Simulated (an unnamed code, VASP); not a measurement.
Al2N3 in VASP and in the unnamed code

```xyz
10
Lattice="3.2576 0.0000 0.0000 -1.6288 2.8212 0.0000 0.0000 0.0000 15.6990" Properties=species:S:1:pos:R:3 pbc="T T T"
Al    1.6288    0.9404    6.7719
Al    0.0000    1.8808    4.7144
Al    0.0000    1.8808    8.9271
Al    1.6288    0.9404   10.9846
N     0.0000    0.0000   15.1481
N     0.0000    0.0000    0.5509
N     0.0000    1.8808    6.7916
N     1.6288    0.9404    4.6197
N     1.6288    0.9404    8.9074
N     0.0000    1.8808   11.0793
```

Alike in both runs: task single point; functional PBE; k mesh 12 × 12 × 2; occupations gaussian, width 0.02 eV; no spin polarisation.

```csv
,VASP,unnamed code
version,VASP 6.6.1,unnamed code
potentials or method,"VASP PAW PBE potentials, release 64 (Al, N)","scalar-relativistic, plane waves, PAW"
plane-wave cutoff (eV),520,420
valence electrons in the cell,42,42
```

VASP gave:

| Item | Value |
| --- | --- |
| gap on the k mesh at the Fermi level (eV) | 1.86 |
| least direct gap on the mesh (eV) | 2.37 |

Q: What did the unnamed code give for the same quantities?

A: gap on the k mesh at the Fermi level (eV): 1.88; least direct gap on the mesh (eV): 2.39.

Noted on VASP's run: the standard files for N, O and F lose accuracy on very short bonds.

Time and hardware:

- unnamed code: 64 s of wall time on 1 thread of an Intel Xeon at 2.5 GHz (Skylake/Cascade Lake), started by `dft run input.yaml --threads 1 --pin off --max-ram 2560MiB --backend cpu --events-out ev --progress --plain --runs-dir out`.

Each time is that of a single run on a shared host, so it is rough. A run may also have computed things that aren't shown. The unnamed code was a development build.
